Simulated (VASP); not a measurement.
# CoSi2 (I4mm) in VASP: notebook

The runs below take CoSi2 through single point, with PBEsol.

Program: VASP 6.6.1. These are calculated values, not measurements. Logs are shortened: lines on timing, memory, paths and dates and some standing lists are left out, and cuts for length are marked.

### 1 The cell of the first run

It takes space group I4mm (No. 107, tetragonal). The conventional cell has a = 3.757 Å, b = 3.757 Å, c = 5.313 Å, α = 90.00°, β = 90.00°, γ = 90.00°. Within 2.9 Å of Co (site symmetry 4mm) lie 8 Si at 2.19 to 2.42 Å. Within 2.9 Å of Si (site symmetry 2mm) lie 4 Co at 2.19 to 2.42 Å and 6 Si at 2.66 Å.

### 2 Single point, PBEsol (all Si atoms moved -0.200 Å, as atom 2 along Cartesian [0 1 0])

Contents of INCAR:

```
PREC     = Accurate       # precision mode
ENCUT    = 520            # plane-wave cutoff, eV
EDIFF    = 1E-6           # SCF threshold, eV
ISMEAR   = 0              # smearing method
SIGMA    = 0.15           # smearing width, eV
LREAL    = F              # projectors in reciprocal space
LASPH    = T              # aspherical terms in the spheres
NELM     = 60             # most SCF steps
ALGO     = Normal         # electronic algorithm
ISIF     = 2              # what is computed and relaxed
LWAVE    = F              # write WAVECAR
LCHARG   = F              # write CHGCAR
GGA      = PS             # functional
NBANDS   = 16             # bands
```

Contents of KPOINTS:

```
Automatic mesh
0
Gamma
  16 16 16
```

Contents of POSCAR:

```
CoSi2
1.0
    0.0000000000      2.6562539720      2.6562539720
    2.6562539720      0.0000000000      2.6562539720
    2.6562539720      2.6562539720      0.0000000000
Co Si
1 2
Direct
    0.0000000000      0.0000000000      0.0000000000
    0.2123529975      0.2876470025      0.2123529975
    0.7123529975      0.7876470025      0.7123529975
```

Potentials or basis: VASP PAW PBE potentials, release 64 (Co, Si).

On the command line:

```bash
$ cat potpaw_PBE.64/Co/POTCAR potpaw_PBE.64/Si/POTCAR > POTCAR
$ mpirun -np 1 vasp_std > vasp.out
```

OUTCAR:

```text
PREC = Accurate
   ENCUT = 520
   EDIFF = 1E-6
   ISMEAR = 0
   LREAL = F
   LASPH = T
   NELM = 60
   ISIF = 2
   GGA = PS

 ion  position               nearest neighbor table
   1  0.000  0.000  0.000-   3 2.19   3 2.19   2 2.19   2 2.19   3 2.42   2 2.42   3 2.42   2 2.42

   2  0.212  0.288  0.212-   1 2.19   1 2.19   1 2.42   1 2.42   3 2.66   3 2.66   3 2.66   3 2.66
                             3 2.66   3 2.66
   3  0.712  0.788  0.712-   1 2.19   1 2.19   1 2.42   1 2.42   2 2.66   2 2.66   2 2.66   2 2.66
                             2 2.66   2 2.66

  LATTYP: Found a face centered cubic cell.
 ALAT       =     5.3125079440

  Lattice vectors:

 A1 = (   0.0000000000,   2.6562539720,   2.6562539720)
 A2 = (   2.6562539720,   0.0000000000,   2.6562539720)
 A3 = (   2.6562539720,   2.6562539720,   0.0000000000)

Analysis of symmetry for initial positions (statically):
=====================================================================
 Subroutine PRICEL returns:
 Original cell was already a primitive cell.

 Routine SETGRP: Setting up the symmetry group for a
 face centered cubic supercell.

 Subroutine GETGRP returns: Found  8 space group operations
 (whereof  8 operations were pure point group operations)
 out of a pool of 48 trial point group operations.

The static configuration has the point symmetry C_4v.

Analysis of symmetry for dynamics (positions and initial velocities):
=====================================================================
 Subroutine PRICEL returns:
 Original cell was already a primitive cell.

 Routine SETGRP: Setting up the symmetry group for a
 face centered cubic supercell.

 Subroutine GETGRP returns: Found  8 space group operations
 (whereof  8 operations were pure point group operations)
 out of a pool of 48 trial point group operations.

The dynamic configuration has the point symmetry C_4v.

 Subroutine INISYM returns: Found  8 space group operations
 (whereof  8 operations are pure point group operations),
 and found     1 'primitive' translations

----------------------------------------------------------------------------------------

                                     Primitive cell

  volume of cell :      37.4834

  direct lattice vectors                    reciprocal lattice vectors
     0.000000000  2.656253972  2.656253972    -0.188235013  0.188235013  0.188235013
     2.656253972  0.000000000  2.656253972     0.188235013 -0.188235013  0.188235013
     2.656253972  2.656253972  0.000000000     0.188235013  0.188235013 -0.188235013

  length of vectors
     3.756510392  3.756510392  3.756510392     0.326032606  0.326032606  0.326032606

  position of ions in fractional coordinates (direct lattice)
     0.000000000  0.000000000  0.000000000
     0.212352997  0.287647003  0.212352997
     0.712352997  0.787647003  0.712352997

  ion indices of the primitive-cell ions
   primitive index   ion index
                 1           1
                 2           2
                 3           3

----------------------------------------------------------------------------------------

 KPOINTS: Automatic mesh

Automatic generation of k-mesh.
 Grid dimensions read from file:
 generate k-points for:   16   16   16

 Generating k-lattice:

  Cartesian coordinates                     Fractional coordinates (reciprocal lattice)
    -0.011764688  0.011764688  0.011764688     0.062500000  0.000000000  0.000000000
     0.011764688 -0.011764688  0.011764688     0.000000000  0.062500000  0.000000000
     0.011764688  0.011764688 -0.011764688     0.000000000  0.000000000  0.062500000

  Length of vectors
     0.020377038  0.020377038  0.020377038

  Shift w.r.t. Gamma in fractional coordinates (k-lattice)
     0.000000000  0.000000000  0.000000000

 Subroutine IBZKPT returns following result:
 ===========================================

 Found    349 irreducible k-points:

 Following reciprocal coordinates:
            Coordinates               Weight
  0.000000  0.000000  0.000000      1.000000
  0.062500  0.000000  0.000000      8.000000
  0.125000  0.000000  0.000000      8.000000
  0.187500  0.000000  0.000000      8.000000
  0.250000  0.000000  0.000000      8.000000
  0.312500  0.000000  0.000000      8.000000
[... 16 lines left out ...]
  0.062500  0.000000  0.437500      8.000000
  0.500000  0.062500  0.000000     16.000000
 [... further k-points ...]
   k-points           NKPTS =    349   k-points in BZ     NKDIM =    349   number of bands    NBANDS=     16
   number of dos      NEDOS =    301   number of ions     NIONS =      3
   total plane-waves  NPLWV =  21952
   dimension x,y,z NGX =    28 NGY =   28 NGZ =   28
   dimension x,y,z NGXF=    56 NGYF=   56 NGZF=   56
   ions per type =               1   2
   NGX,Y,Z   is equivalent  to a cutoff of  12.39, 12.39, 12.39 a.u.
   NGXF,Y,Z  is equivalent  to a cutoff of  24.78, 24.78, 24.78 a.u.
 SYSTEM =  unknown system
[... 62 lines left out ...]
 Fermi energy:        10.3379885876

 k-point     1 :       0.0000    0.0000    0.0000
  band No.  band energies     occupation
      1      -2.9746      2.00000
      2       6.0578      2.00000
      3       6.1565      2.00000
      4       6.1565      2.00000
      5       8.2548      2.00000
      6       8.3039      2.00000
[... 8 lines left out ...]
     15      16.1605      0.00000
     16      16.1839      0.00000

 k-point     2 :       0.0625    0.0000    0.0000
  band No.  band energies     occupation
      1      -2.9141      2.00000
      2       5.9590      2.00000
      3       6.1354      2.00000
      4       6.1774      2.00000
      5       8.2348      2.00000
      6       8.2854      2.00000
[... 8 lines left out ...]
     15      15.9521      0.00000
     16      16.2033      0.00000

 k-point     3 :       0.1250    0.0000    0.0000
  band No.  band energies     occupation
      1      -2.7331      2.00000
      2       5.5717      2.00000
      3       6.1870      2.00000
      4       6.2369      2.00000
      5       8.1840      2.00000
      6       8.2385      2.00000
[... 8 lines left out ...]
     15      15.8490      0.00000
     16      16.2796      0.00000

 k-point     4 :       0.1875    0.0000    0.0000
  band No.  band energies     occupation
      1      -2.4337      2.00000
      2       4.9732      2.00000
      3       6.2782      2.00000
      4       6.3252      2.00000
      5       8.1267      2.00000
      6       8.1863      2.00000
[... 8 lines left out ...]
     15      16.2755      0.00000
     16      17.1326      0.00000

 k-point     5 :       0.2500    0.0000    0.0000
  band No.  band energies     occupation
      1      -2.0193      2.00000
      2       4.2238      2.00000
      3       6.3849      2.00000
      4       6.4244      2.00000
      5       8.0968      2.00000
      6       8.1613      2.00000
[... 8 lines left out ...]
     15      17.1052      0.00000
     16      18.0077      0.00000

 k-point     6 :       0.3125    0.0000    0.0000
  band No.  band energies     occupation
      1      -1.4955      2.00000
      2       3.3751      2.00000
      3       6.4839      2.00000
      4       6.5118      2.00000
      5       8.1274      2.00000
      6       8.1935      2.00000
[... 8 lines left out ...]
     15      18.0903      0.00000
     16      18.9125      0.00000
[... 267 lines left out ...]
 k-point    21 :       0.0625    0.0000    0.3750
  band No.  band energies     occupation
      1      -1.0388      2.00000
      2       2.8087      2.00000
      3       6.4826      2.00000
      4       6.5391      2.00000
      5       7.9464      2.00000
      6       8.3547      2.00000
[... 8 lines left out ...]
     15      19.4897      0.00000
     16      20.0333      0.00000

 k-point    22 :       0.4375    0.0625    0.0000
  band No.  band energies     occupation
      1      -0.3572      2.00000
      2       1.9257      2.00000
      3       6.5418      2.00000
      4       6.5582      2.00000
      5       7.9804      2.00000
      6       8.2342      2.00000
[... 8 lines left out ...]
     15      20.5098      0.00000
     16      21.0444      0.00000

 k-point    23 :       0.0625    0.0000    0.4375
  band No.  band energies     occupation
      1      -0.3578      2.00000
      2       1.9233      2.00000
      3       6.5490      2.00000
      4       6.5493      2.00000
      5       7.9281      2.00000
      6       8.3941      2.00000
[... 8 lines left out ...]
     15      20.4895      0.00000
     16      21.0312      0.00000

 k-point    24 :       0.5000    0.0625    0.0000
  band No.  band energies     occupation
      1       0.3459      2.00000
      2       1.1220      2.00000
      3       6.5170      2.00000
      4       6.6086      2.00000
      5       7.9010      2.00000
      6       8.3449      2.00000
[... 8 lines left out ...]
     15      20.8738      0.00000
     16      21.4598      0.00000

 [... further k-points ...]

------------------------ aborting loop because EDIFF is reached ----------------------------------------

  FORCE on cell =-STRESS in cart. coord.  units (eV):
  Direction    XX          YY          ZZ          XY          YZ          ZX
  --------------------------------------------------------------------------------------
  -------------------------------------------------------------------------------------
  Total        0.9924822      0.5061107      0.9924822      0.0000000      0.0000000      0.0000000
  in kB       42.4223294     21.6330269     42.4223294      0.0000000      0.0000000      0.0000000
  external PRESSURE =      35.4925619 kB  Pullay stress =       0.0000000 kB

 VOLUME and BASIS-vectors are now :
 -----------------------------------------------------------------------------
  energy-cutoff  :      520.00
  volume of cell :       37.48
      direct lattice vectors                 reciprocal lattice vectors
     0.000000000  2.656253972  2.656253972    -0.188235013  0.188235013  0.188235013
     2.656253972  0.000000000  2.656253972     0.188235013 -0.188235013  0.188235013
     2.656253972  2.656253972  0.000000000     0.188235013  0.188235013 -0.188235013

 POSITION                                       TOTAL-FORCE (eV/Angst)
 -----------------------------------------------------------------------------------
      0.00000      0.00000      0.00000         0.000000     -2.522683      0.000000
      1.32813      1.12813      1.32813         0.000000      1.261341      0.000000
      3.98438      3.78438      3.98438         0.000000      1.261341      0.000000
 -----------------------------------------------------------------------------------
    total drift:                                0.000002     -0.000125      0.000001

  FREE ENERGIE OF THE ION-ELECTRON SYSTEM (eV)
  ---------------------------------------------------
  free  energy   TOTEN  =       -20.7350345011 eV

  energy  without entropy=      -20.7236413915  energy(sigma->0) =      -20.72933795
```

It took 4.2 min on 1 thread of Intel Xeon 8259CL, shared host; peak memory 0.32 GiB.

Results:

* Free energy: -20.7350 eV
* Pressure: 3.5 GPa
* Largest force: 2.523 eV/Å
* Band gap on the k mesh: zero (an odd number of electrons rules out a gap without spin polarisation)

Forces in eV/Å, atoms in the order of the input:
```
Co   0.000 -2.523  0.000
Si   0.000  1.261  0.000
Si   0.000  1.261  0.000
```

Caveat: the cell differs from its parent crystal (all Si atoms moved -0.200 Å, as atom 2 along Cartesian [0 1 0]); the cell stands under pressure; the PAW data sets were made with another functional, which shifts forces and pressure a little; the run has no spin polarisation.

### 3 Single point, PBEsol (all Si atoms moved +0.150 Å, as atom 2 along Cartesian [0 1 0])

Contents of INCAR:

```
PREC = Accurate
ENCUT = 520
EDIFF = 1E-6
ISMEAR = 0
SIGMA = 0.15
LREAL = False
LASPH = True
NELM = 100
ALGO = Normal
ISIF = 2
LWAVE = False
LCHARG = True
GGA = PS
LELF = True
LVHAR = True
NBANDS = 16
```

KPOINTS is that of step 2.

Contents of POSCAR:

```
CoSi2
1.0
    0.0000000000      2.6562539720      2.6562539720
    2.6562539720      0.0000000000      2.6562539720
    2.6562539720      2.6562539720      0.0000000000
Co Si
1 2
Direct
    0.0000000000      0.0000000000      0.0000000000
    0.2782352519      0.2217647481      0.2782352519
    0.7782352519      0.7217647481      0.7782352519
```

Potentials or basis: VASP PAW PBE potentials, release 64 (Co, Si).

On the command line:

```bash
$ cat potpaw_PBE.64/Co/POTCAR potpaw_PBE.64/Si/POTCAR > POTCAR
$ mpirun -np 1 vasp_std > vasp.out
```

Run time: 5.3 min. Hardware: 1 thread of Intel Xeon 8259CL, shared host; peak memory 0.32 GiB.

Results (log left out):

```yaml
Free_energy: -20.8454 eV
Pressure: 2.0 GPa
Largest_force: 1.892 eV/Å
Band_gap_on_the_k_mesh: zero (an odd number of electrons rules out a gap without spin polarisation)
```

Forces on the atoms (eV/Å):
```
Co   0.000  1.892  0.000
Si   0.000 -0.946  0.000
Si   0.000 -0.946  0.000
```

Stress tensor (GPa, compression positive):
```
2.41 0.00 0.00
0.00 1.27 0.00
0.00 0.00 2.41
```

Levels at points of the mesh, in eV from the Fermi level:
```csv
k point,band 6,band 7,band 8,band 9,band 10,band 11,band 12,band 13
"(0.00, 0.00, 0.00)",-2.01,0.96,3.09,3.09,3.49,3.63,3.83,3.83
"(0.50, 0.00, 0.00)",-1.81,-1.74,-0.42,-0.37,2.52,3.49,3.71,4.53
"(0.50, 0.50, 0.00)",-2.11,-2.03,-1.97,-1.41,1.65,2.87,8.60,9.80
"(0.50, 0.00, 0.50)",-1.98,-1.98,-1.95,-1.44,1.64,2.85,8.69,9.81
```

Caveat: the cell differs from its parent crystal (all Si atoms moved +0.150 Å, as atom 2 along Cartesian [0 1 0]); the PAW data sets were made with another functional, which shifts forces and pressure a little; the run has no spin polarisation.

### 4 Single point, PBEsol (all Si atoms moved +0.175 Å, as atom 2 along Cartesian [0 1 0])

Contents of INCAR:

```
PREC = Accurate ; ENCUT = 520
EDIFF = 1E-6 ; ISMEAR = 0
SIGMA = 0.15 ; LREAL = False
LASPH = True ; NELM = 80
ALGO = Normal ; ISIF = 2
LWAVE = False ; LCHARG = False
GGA = PS ; NBANDS = 16
```

KPOINTS is that of step 3.

Contents of POSCAR:

```
CoSi2
1.0
    0.0000000000      2.6562539720      2.6562539720
    2.6562539720      0.0000000000      2.6562539720
    2.6562539720      2.6562539720      0.0000000000
Co Si
1 2
Direct
    0.0000000000      0.0000000000      0.0000000000
    0.2829411272      0.2170588728      0.2829411272
    0.7829411272      0.7170588728      0.7829411272
```

On the command line:

```bash
$ cat potpaw_PBE.64/Co/POTCAR potpaw_PBE.64/Si/POTCAR > POTCAR
$ mpirun -np 1 vasp_std > vasp.out
```

Run time: 4.5 min. Hardware: 1 thread of Intel Xeon 8259CL, shared host; peak memory 0.32 GiB.

Results (log left out):

| Quantity | Value |
| --- | --- |
| Free energy | -20.7942 eV |
| Pressure | 2.7 GPa |
| Largest force | 2.208 eV/Å |
| Band gap on the k mesh | zero (an odd number of electrons rules out a gap without spin polarisation) |

Forces on the atoms (eV/Å):
```
Co   0.000  2.208  0.000
Si   0.000 -1.104  0.000
Si   0.000 -1.104  0.000
```

Stress tensor (GPa, compression positive):
```
3.27 0.00 0.00
0.00 1.70 0.00
0.00 0.00 3.27
```

Levels at points of the mesh, in eV from the Fermi level:
```csv
k point,band 5,band 6,band 7,band 8,band 9,band 10,band 11,band 12,band 13,band 14
"(0.00, 0.00, 0.00)",-2.06,-2.02,0.93,3.01,3.01,3.51,3.65,3.88,3.88,5.81
"(0.50, 0.00, 0.00)",-2.30,-1.85,-1.75,-0.41,-0.34,2.45,3.49,3.76,4.51,10.48
"(0.50, 0.50, 0.00)",-3.74,-2.15,-2.03,-1.96,-1.43,1.64,2.86,8.59,9.78,9.84
"(0.50, 0.00, 0.50)",-3.78,-1.97,-1.97,-1.94,-1.47,1.62,2.84,8.71,9.79,9.79
```

Caveat: the cell differs from its parent crystal (all Si atoms moved +0.175 Å, as atom 2 along Cartesian [0 1 0]); the PAW data sets were made with another functional, which shifts forces and pressure a little; the run has no spin polarisation.

### 5 Single point, PBEsol (all Si atoms moved +0.125 Å, as atom 2 along Cartesian [0 1 0])

Contents of INCAR:

```
SYSTEM = CoSi2
PREC = Accurate
ENCUT = 520
EDIFF = 1E-6
ISMEAR = 0
SIGMA = 0.15
LREAL = .FALSE.
LASPH = .TRUE.
NELM = 100
ALGO = Normal
ISIF = 2
LWAVE = .FALSE.
LCHARG = .FALSE.
GGA = PS
NBANDS = 16
```

Contents of KPOINTS:

```
regular mesh
0
G
  16 16 16
  0 0 0
```

Contents of POSCAR:

```
CoSi2
1.0
    0.0000000000      2.6562539720      2.6562539720
    2.6562539720      0.0000000000      2.6562539720
    2.6562539720      2.6562539720      0.0000000000
Co Si
1 2
Direct
    0.0000000000      0.0000000000      0.0000000000
    0.2735293766      0.2264706234      0.2735293766
    0.7735293766      0.7264706234      0.7735293766
```

On the command line:

```bash
$ cat potpaw_PBE.64/Co/POTCAR potpaw_PBE.64/Si/POTCAR > POTCAR
$ mpirun -np 1 vasp_std > vasp.out
```

Wall time 4.3 min (1 thread of Intel Xeon 8259CL, shared host); peak memory 0.32 GiB.

It converged, with:

| Quantity | Value |
| --- | --- |
| Free energy | -20.8887 eV |
| Pressure | 1.4 GPa |
| Largest force | 1.577 eV/Å |
| Band gap on the k mesh | zero (an odd number of electrons rules out a gap without spin polarisation) |

Forces in eV/Å, atoms in the order of the input:
```
Co   0.000  1.577  0.000
Si   0.000 -0.788  0.000
Si   0.000 -0.788  0.000
```

Stress tensor (GPa, compression positive):
```
1.68 0.00 0.00
0.00 0.89 0.00
0.00 0.00 1.68
```

Levels at points of the mesh, in eV from the Fermi level:
```tsv
k point	band 5	band 6	band 7	band 8	band 9	band 10	band 11	band 12	band 13	band 14
(0.00, 0.00, 0.00)	-2.02	-2.00	0.98	3.16	3.16	3.48	3.60	3.78	3.78	5.79
(0.50, 0.00, 0.00)	-2.27	-1.78	-1.72	-0.43	-0.39	2.58	3.50	3.66	4.54	10.48
(0.50, 0.50, 0.00)	-3.72	-2.09	-2.03	-1.97	-1.40	1.67	2.88	8.61	9.82	9.85
(0.50, 0.00, 0.50)	-3.75	-2.00	-2.00	-1.96	-1.42	1.66	2.87	8.67	9.82	9.82
```

Caveat: the cell differs from its parent crystal (all Si atoms moved +0.125 Å, as atom 2 along Cartesian [0 1 0]); the PAW data sets were made with another functional, which shifts forces and pressure a little; the run has no spin polarisation.

### 6 Overview

```csv
cell,gap on the mesh (eV),pressure (GPa),largest force (eV/Å)
"as given, atomic positions A",none,3.5,2.52
"as given, atomic positions B",none,2.0,1.89
"as given, atomic positions C",none,2.7,2.21
"as given, atomic positions D",none,1.4,1.58
```

Alike in all rows: task single point; level PBEsol; potentials or basis VASP PAW PBE potentials, release 64 (Co, Si); no spin polarisation; k mesh 16 × 16 × 16; cutoff (eV) 520; smearing gaussian 0.15 eV.

Caveats: the PAW data sets were made with another functional, which shifts forces and pressure a little; the run has no spin polarisation; the cell stands under pressure (at least some runs).

Total energies depend on the potentials used, so only differences within one code and one set of settings carry meaning.
